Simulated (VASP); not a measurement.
# Sm3O (I4/mmm) in VASP: notebook

Sm3O is run at these levels: PBE; tasks: single point, relaxation of cell and atoms.

Program: VASP 6.6.1. These are calculated values, not measurements. Logs are shortened: lines on timing, memory, paths and dates and some standing lists are left out, and cuts for length are marked.

## 1. The cell of the first run

Symmetry: I4/mmm, No. 139, tetragonal system. The conventional cell has a = 5.507 Å, b = 5.507 Å, c = 6.375 Å, α = 90.00°, β = 90.00°, γ = 90.00°. Within 3.6 Å of Sm (site symmetry mmm) lie 4 Sm at 2.75 to 3.19 Å and 2 O at 2.75 Å. Sm (site symmetry 4/mmm) has 4 Sm at 2.75 Å and 2 O at 3.19 Å within 3.6 Å. O (site symmetry 4/mmm) has 6 Sm at 2.75 to 3.19 Å within 3.6 Å.

The cell was built from a structure type or drawn by symmetry, and may not be a known phase.

## 2. Single point, PBE

Contents of INCAR:

```
  PREC = Accurate
  ENCUT = 600
  EDIFF = 1E-6
  ISMEAR = 0
  SIGMA = 0.1
  LREAL = False
  LASPH = True
  NELM = 200
  ALGO = Normal
  ISIF = 2
  LWAVE = False
  LCHARG = False
  GGA = PE
  NBANDS = 28
  GGA_COMPAT = False
  LMAXMIX = 6
```

Contents of KPOINTS:

```
Automatic mesh
0
Gamma
  4 4 4
```

Contents of POSCAR:

```
Sm3O
1.0
   -2.7533554414      2.7533554414      3.1877154530
    2.7533554414     -2.7533554414      3.1877154530
    2.7533554414      2.7533554414     -3.1877154530
Sm O
3 1
Direct
    0.5000000000      0.0000000000      0.5000000000
    0.0000000000      0.5000000000      0.5000000000
    0.0000000000      0.0000000000      0.0000000000
    0.5000000000      0.5000000000      0.0000000000
```

Potentials or basis: VASP PAW PBE potentials, release 64 (Sm_3, O), 4f in core.

Command:

```console
> cat potpaw_PBE.64/Sm_3/POTCAR potpaw_PBE.64/O/POTCAR > POTCAR
> mpirun -np 1 vasp_std > vasp.out
```

OUTCAR:

```text
PREC = Accurate
   ENCUT = 600
   EDIFF = 1E-6
   ISMEAR = 0
   LREAL = False
   LASPH = True
   NELM = 200
   ISIF = 2
   GGA = PE

 ion  position               nearest neighbor table
   1  0.500  0.000  0.500-   3 2.75   4 2.75   4 2.75   3 2.75   2 3.19   2 3.19
   2  0.000  0.500  0.500-   3 2.75   4 2.75   3 2.75   4 2.75   1 3.19   1 3.19
   3  0.000  0.000  0.000-   1 2.75   2 2.75   2 2.75   1 2.75
   4  0.500  0.500  0.000-   1 2.75   2 2.75   1 2.75   2 2.75

  LATTYP: Found a body centered tetragonal cell.
 ALAT       =     5.5067108828
 C/A-ratio  =     1.1577566067

  Lattice vectors:

 A1 = (  -2.7533554414,   2.7533554414,   3.1877154530)
 A2 = (   2.7533554414,  -2.7533554414,   3.1877154530)
 A3 = (   2.7533554414,   2.7533554414,  -3.1877154530)

Analysis of symmetry for initial positions (statically):
=====================================================================
 Subroutine PRICEL returns:
 Original cell was already a primitive cell.

 Routine SETGRP: Setting up the symmetry group for a
 body centered tetragonal supercell.

 Subroutine GETGRP returns: Found 16 space group operations
 (whereof 16 operations were pure point group operations)
 out of a pool of 16 trial point group operations.

The static configuration has the point symmetry D_4h.

Analysis of symmetry for dynamics (positions and initial velocities):
=====================================================================
 Subroutine PRICEL returns:
 Original cell was already a primitive cell.

 Routine SETGRP: Setting up the symmetry group for a
 body centered tetragonal supercell.

 Subroutine GETGRP returns: Found 16 space group operations
 (whereof 16 operations were pure point group operations)
 out of a pool of 16 trial point group operations.

The dynamic configuration has the point symmetry D_4h.

 Subroutine INISYM returns: Found 16 space group operations
 (whereof 16 operations are pure point group operations),
 and found     1 'primitive' translations

----------------------------------------------------------------------------------------

                                     Primitive cell

  volume of cell :      96.6639

  direct lattice vectors                    reciprocal lattice vectors
    -2.753355441  2.753355441  3.187715453     0.000000000  0.181596605  0.156852143
     2.753355441 -2.753355441  3.187715453     0.181596605  0.000000000  0.156852143
     2.753355441  2.753355441 -3.187715453     0.181596605  0.181596605  0.000000000

  length of vectors
     5.032242262  5.032242262  5.032242262     0.239958166  0.239958166  0.256816381

  position of ions in fractional coordinates (direct lattice)
     0.500000000  0.000000000  0.500000000
     0.000000000  0.500000000  0.500000000
     0.000000000  0.000000000  0.000000000
     0.500000000  0.500000000  0.000000000

  ion indices of the primitive-cell ions
   primitive index   ion index
                 1           1
                 2           2
                 3           3
                 4           4

----------------------------------------------------------------------------------------

 KPOINTS: Automatic mesh

Automatic generation of k-mesh.
 Grid dimensions read from file:
 generate k-points for:    4    4    4

 Generating k-lattice:

  Cartesian coordinates                     Fractional coordinates (reciprocal lattice)
     0.000000000  0.045399151  0.039213036     0.250000000  0.000000000  0.000000000
     0.045399151  0.000000000  0.039213036     0.000000000  0.250000000  0.000000000
     0.045399151  0.045399151  0.000000000     0.000000000  0.000000000  0.250000000

  Length of vectors
     0.059989542  0.059989542  0.064204095

  Shift w.r.t. Gamma in fractional coordinates (k-lattice)
     0.000000000  0.000000000  0.000000000

 Subroutine IBZKPT returns following result:
 ===========================================

 Found     13 irreducible k-points:

 Following reciprocal coordinates:
            Coordinates               Weight
  0.000000  0.000000  0.000000      1.000000
  0.250000  0.000000  0.000000      8.000000
  0.500000  0.000000  0.000000      4.000000
  0.250000  0.250000  0.000000      8.000000
  0.500000  0.250000  0.000000     16.000000
 -0.250000  0.250000  0.000000      4.000000
  0.500000  0.500000  0.000000      2.000000
  0.250000  0.250000  0.250000      2.000000
 -0.250000  0.250000  0.250000      4.000000
  0.500000  0.500000  0.250000      4.000000
 -0.250000  0.500000  0.250000      8.000000
 -0.250000 -0.250000  0.250000      2.000000
  0.500000  0.500000  0.500000      1.000000
   k-points           NKPTS =     13   k-points in BZ     NKDIM =     13   number of bands    NBANDS=     28
   number of dos      NEDOS =    301   number of ions     NIONS =      4
   total plane-waves  NPLWV =  64000
   dimension x,y,z NGX =    40 NGY =   40 NGZ =   40
   dimension x,y,z NGXF=    80 NGYF=   80 NGZF=   80
   ions per type =               3   1
[... 96 lines left out ...]

 k-point     4 :       0.2500    0.2500    0.0000
  band No.  band energies     occupation
      1     -37.8897      2.00000
      2     -37.5882      2.00000
      3     -37.2872      2.00000
      4     -18.7276      2.00000
      5     -18.7158      2.00000
      6     -17.3198      2.00000
[... 20 lines left out ...]
     27       6.7696      0.00000
     28       7.9264      0.00000

 k-point     5 :       0.5000    0.2500    0.0000
  band No.  band energies     occupation
      1     -37.8080      2.00000
      2     -37.5963      2.00000
      3     -37.3711      2.00000
      4     -18.7101      2.00000
      5     -17.5969      2.00000
      6     -17.5333      2.00000
[... 20 lines left out ...]
     27       6.9591      0.00000
     28       7.6567      0.00000

 k-point     6 :      -0.2500    0.2500    0.0000
  band No.  band energies     occupation
      1     -37.9295      2.00000
      2     -37.5194      2.00000
      3     -37.3153      2.00000
      4     -18.7088      2.00000
      5     -18.6958      2.00000
      6     -17.7165      2.00000
[... 20 lines left out ...]
     27       7.8597      0.00000
     28       8.5564      0.00000

 k-point     7 :       0.5000    0.5000    0.0000
  band No.  band energies     occupation
      1     -37.6654      2.00000
      2     -37.5915      2.00000
      3     -37.5287      2.00000
      4     -17.7369      2.00000
      5     -17.5479      2.00000
      6     -17.4809      2.00000
[... 20 lines left out ...]
     27       6.9266      0.00000
     28       7.5819      0.00000

 k-point     8 :       0.2500    0.2500    0.2500
  band No.  band energies     occupation
      1     -37.5977      2.00000
      2     -37.5977      2.00000
      3     -37.5915      2.00000
      4     -17.5260      2.00000
      5     -17.4736      2.00000
      6     -17.4392      2.00000
[... 20 lines left out ...]
     27       6.6331      0.00000
     28       7.0568      0.00000

 k-point     9 :      -0.2500    0.2500    0.2500
  band No.  band energies     occupation
      1     -37.8936      2.00000
      2     -37.5951      2.00000
      3     -37.2751      2.00000
      4     -19.1818      2.00000
      5     -17.7952      2.00000
      6     -17.5878      2.00000
[... 20 lines left out ...]
     27       7.2031      0.00000
     28       7.9605      0.00000

 k-point    10 :       0.5000    0.5000    0.2500
  band No.  band energies     occupation
      1     -37.8530      2.00000
      2     -37.6557      2.00000
      3     -37.2546      2.00000
      4     -18.7512      2.00000
      5     -18.7394      2.00000
      6     -17.8624      2.00000
[... 20 lines left out ...]
     27       7.4546      0.00000
     28       7.4928      0.00000

 k-point    11 :      -0.2500    0.5000    0.2500
  band No.  band energies     occupation
      1     -37.9285      2.00000
      2     -37.6299      2.00000
      3     -37.1946      2.00000
      4     -19.2057      2.00000
      5     -18.7564      2.00000
      6     -17.7465      2.00000
[... 20 lines left out ...]
     27       6.6969      0.00000
     28       7.8084      0.00000

 k-point    12 :      -0.2500   -0.2500    0.2500
  band No.  band energies     occupation
      1     -38.0087      2.00000
      2     -37.5786      2.00000
      3     -37.1558      2.00000
      4     -19.2009      2.00000
      5     -19.2009      2.00000
      6     -17.4251      2.00000
[... 20 lines left out ...]
     27       8.1488      0.00000
     28       8.2204      0.00000

 k-point    13 :       0.5000    0.5000    0.5000
  band No.  band energies     occupation
      1     -37.9699      2.00000
      2     -37.6459      2.00000
      3     -37.1251      2.00000
      4     -19.2310      2.00000
      5     -19.2310      2.00000
      6     -17.9632      2.00000
[... 20 lines left out ...]
     27       7.2634      0.00000
     28       7.2634      0.00000

------------------------ aborting loop because EDIFF is reached ----------------------------------------

  FORCE on cell =-STRESS in cart. coord.  units (eV):
  Direction    XX          YY          ZZ          XY          YZ          ZX
  --------------------------------------------------------------------------------------
  -------------------------------------------------------------------------------------
  Total        0.5387715      0.5387715     -0.0332425      0.0000000      0.0000000      0.0000000
  in kB        8.9299931      8.9299931     -0.5509862      0.0000000      0.0000000      0.0000000
  external PRESSURE =       5.7696667 kB  Pullay stress =       0.0000000 kB

 VOLUME and BASIS-vectors are now :
 -----------------------------------------------------------------------------
  energy-cutoff  :      600.00
  volume of cell :       96.66
      direct lattice vectors                 reciprocal lattice vectors
    -2.753355441  2.753355441  3.187715453     0.000000000  0.181596605  0.156852143
     2.753355441 -2.753355441  3.187715453     0.181596605  0.000000000  0.156852143
     2.753355441  2.753355441 -3.187715453     0.181596605  0.181596605  0.000000000

 POSITION                                       TOTAL-FORCE (eV/Angst)
 -----------------------------------------------------------------------------------
      0.00000      2.75336      0.00000         0.000000      0.000000     -0.000000
      2.75336      0.00000      0.00000        -0.000000     -0.000000      0.000000
      0.00000      0.00000      0.00000        -0.000000      0.000000      0.000000
      0.00000      0.00000      3.18772         0.000000     -0.000000      0.000000
 -----------------------------------------------------------------------------------
    total drift:                               -0.000000     -0.000000      0.000000

  FREE ENERGIE OF THE ION-ELECTRON SYSTEM (eV)
  ---------------------------------------------------
  free  energy   TOTEN  =       -18.5818775884 eV

  energy  without entropy=      -18.5570802477  energy(sigma->0) =      -18.56947892
```

Wall time 24 s (1 thread of Intel Xeon Platinum 8488C (Sapphire Rapids), shared host); peak memory 0.25 GiB.

What came out:

- Free energy: -18.5819 eV
- Pressure: 0.6 GPa
- Band gap on the k mesh: zero (an odd number of electrons rules out a gap without spin polarisation)

Stress tensor (GPa, compression positive):
```
 0.89  0.00  0.00
 0.00  0.89  0.00
 0.00  0.00 -0.06
```

Caveat: the k points lie up to 0.38 Å⁻¹ apart, too coarse for converged energies and pressures of a metal; spin-orbit coupling is left out, which moves the levels of the heavy elements; the 4f electrons are frozen in the core, so they carry no moment and show no levels; an odd number of electrons without spin polarisation forces a metal; a magnetic or distorted state may lie lower; the run has no spin polarisation.

## 3. Single point, PBE

This run uses another cell than the first one, of 25.21 Å³/atom.

Contents of INCAR:

```
ALGO = Normal
EDIFF = 1E-6
ENCUT = 600
GGA = PE
GGA_COMPAT = F
ISIF = 2
ISMEAR = 0
LASPH = T
LCHARG = T
LELF = T
LMAXMIX = 6
LREAL = F
LVHAR = T
LWAVE = F
NBANDS = 28
NELM = 200
PREC = Accurate
SIGMA = 0.1
```

Contents of KPOINTS:

```
k-points
0
Gamma
  4 4 4
```

Contents of POSCAR:

```
Sm3O
1.0
   -2.7662904200      2.7662904200      3.2943362900
    2.7662904200     -2.7662904200      3.2943362900
    2.7662904200      2.7662904200     -3.2943362900
Sm O
3 1
Direct
    0.5000000000      0.0000000000      0.5000000000
    0.0000000000      0.5000000000      0.5000000000
    0.0000000000      0.0000000000      0.0000000000
    0.5000000000      0.5000000000      0.0000000000
```

Potentials or basis: VASP PAW PBE potentials, release 64 (Sm_3, O), 4f in core.

Command:

```console
> cat potpaw_PBE.64/Sm_3/POTCAR potpaw_PBE.64/O/POTCAR > POTCAR
> mpirun -np 1 vasp_std > vasp.out
```

Run time: 34 s. Hardware: 1 thread of Intel Xeon Platinum 8488C (Sapphire Rapids), shared host; peak memory 0.27 GiB.

It converged, with:

* Free energy: -18.5626 eV
* Pressure: -0.7 GPa
* Band gap on the k mesh: zero (an odd number of electrons rules out a gap without spin polarisation)

Stress tensor (GPa, compression positive):
```
 0.00  0.00  0.00
 0.00  0.00  0.00
 0.00  0.00 -2.20
```

Levels at points of the mesh, in eV from the Fermi level:
```tsv
k point	band 18	band 19	band 20	band 21	band 22	band 23
(0.00, 0.00, 0.00)	-2.18	-2.16	-2.16	-1.21	-0.88	2.56
(0.50, 0.00, 0.00)	-0.71	-0.13	0.09	0.41	0.89	2.07
(0.50, 0.50, 0.00)	0.17	0.35	0.45	1.50	1.55	2.21
(0.50, 0.50, 0.50)	-1.13	-1.05	-0.42	-0.30	-0.30	2.07
```

Caveat: the k points lie up to 0.37 Å⁻¹ apart, too coarse for converged energies and pressures of a metal; spin-orbit coupling is left out, which moves the levels of the heavy elements; the 4f electrons are frozen in the core, so they carry no moment and show no levels; an odd number of electrons without spin polarisation forces a metal; a magnetic or distorted state may lie lower; the run has no spin polarisation.

## 4. Relaxation of cell and atoms, PBE

This run uses another cell than the first one, of 25.21 Å³/atom.

Contents of INCAR:

```
  ALGO = Normal
  EDIFF = 1E-7
  EDIFFG = -0.04
  ENCUT = 600
  GGA = PE
  GGA_COMPAT = False
  IBRION = 2
  ISIF = 3
  ISMEAR = 0
  LASPH = True
  LCHARG = False
  LMAXMIX = 6
  LREAL = False
  LWAVE = False
  NELM = 200
  NELMIN = 4
  NSW = 90
  PREC = Accurate
  SIGMA = 0.1
```

KPOINTS is that of step 3.

POSCAR is that of step 3.

Command:

```console
> cat potpaw_PBE.64/Sm_3/POTCAR potpaw_PBE.64/O/POTCAR > POTCAR
> mpirun -np 1 vasp_std > vasp.out
```

It took 1.9 min on 1 thread of Intel Xeon Platinum 8488C (Sapphire Rapids), shared host; peak memory 0.28 GiB.

The run converged. Its results:

- Free energy: -18.5906 eV
- Relaxed volume: 24.53 Å³/atom
- Relaxed cell: a = 5.053 Å, b = 5.053 Å, c = 5.053 Å, α = 113.21°, β = 113.21°, γ = 102.23°
- Space group after relaxing (to 0.1 Å): I4/mmm (No. 139)
- Energy gained by relaxing: 7.0 meV/atom
- Ionic steps: 5
- Pressure after relaxing: 0.2 GPa
- Band gap on the k mesh: zero (an odd number of electrons rules out a gap without spin polarisation)

Stress tensor (GPa, compression positive):
```
 0.26  0.00  0.00
 0.00  0.26  0.00
 0.00  0.00 -0.04
```

The path:
```csv
step,energy change (eV),largest force (eV/Å),pressure (GPa),volume (Å³)
1,0.0000,0.0000,-0.73,100.84
2,-0.0181,0.0000,-0.22,99.17
3,-0.0251,0.0000,0.30,97.64
4,-0.0252,0.0000,0.39,97.38
5,-0.0279,0.0000,0.16,98.14
```

Final structure:
```
Sm O
1.0
    -2.78108    2.78108    3.17203
     2.78108   -2.78108    3.17203
     2.78108    2.78108   -3.17203
Sm O
3 1
Direct
  0.50000 0.00000 0.50000
  0.00000 0.50000 0.50000
  0.00000 0.00000 0.00000
  0.50000 0.50000 0.00000
```

Levels at points of the mesh, in eV from the Fermi level:
| k point | band 16 | band 17 | band 18 | band 19 | band 20 | band 21 | band 22 | band 23 |
| --- | --- | --- | --- | --- | --- | --- | --- | --- |
| (0.00, 0.00, 0.00) | -2.26 | -2.26 | -2.24 | -2.19 | -2.19 | -1.18 | -0.90 | 2.49 |
| (0.50, 0.00, 0.00) | -2.81 | -1.11 | -0.64 | -0.05 | 0.20 | 0.57 | 0.83 | 2.21 |
| (0.50, 0.50, 0.00) | -2.92 | -0.97 | 0.06 | 0.37 | 0.49 | 1.25 | 1.45 | 2.33 |
| (0.50, 0.50, 0.50) | -2.35 | -1.51 | -1.07 | -0.99 | -0.55 | -0.35 | -0.35 | 2.07 |

Caveat: the k points lie up to 0.38 Å⁻¹ apart in the final cell, too coarse for converged energies and pressures of a metal; spin-orbit coupling is left out, which moves the levels of the heavy elements; the 4f electrons are frozen in the core, so they carry no moment and show no levels; an odd number of electrons without spin polarisation forces a metal; a magnetic or distorted state may lie lower; the run has no spin polarisation.

## 5. Overview

```csv
task,cell,gap on the mesh (eV),pressure (GPa)
single point,"a = 5.032 Å, angles 113.7, 113.7, 101.4°, 4 atoms",none,0.6
single point,"a = 5.114 Å, angles 114.5, 114.5, 99.8°, 4 atoms",none,-0.7
relaxation of cell and atoms,"relaxed from a = 5.114 Å, angles 114.5, 114.5, 99.8°, 4 atoms",none,0.2
```

Alike in all rows: level PBE; potentials or basis VASP PAW PBE potentials, release 64 (Sm_3, O), 4f in core; no spin polarisation; k mesh 4 × 4 × 4; cutoff (eV) 600; smearing gaussian 0.1 eV.

Caveats: all runs use coarse meshes; spin-orbit coupling is left out, which moves the levels of the heavy elements; the 4f electrons are frozen in the core, so they carry no moment and show no levels; an odd number of electrons without spin polarisation forces a metal; a magnetic or distorted state may lie lower; the run has no spin polarisation.

Total energies depend on the potentials used, so only differences within one code and one set of settings carry meaning.
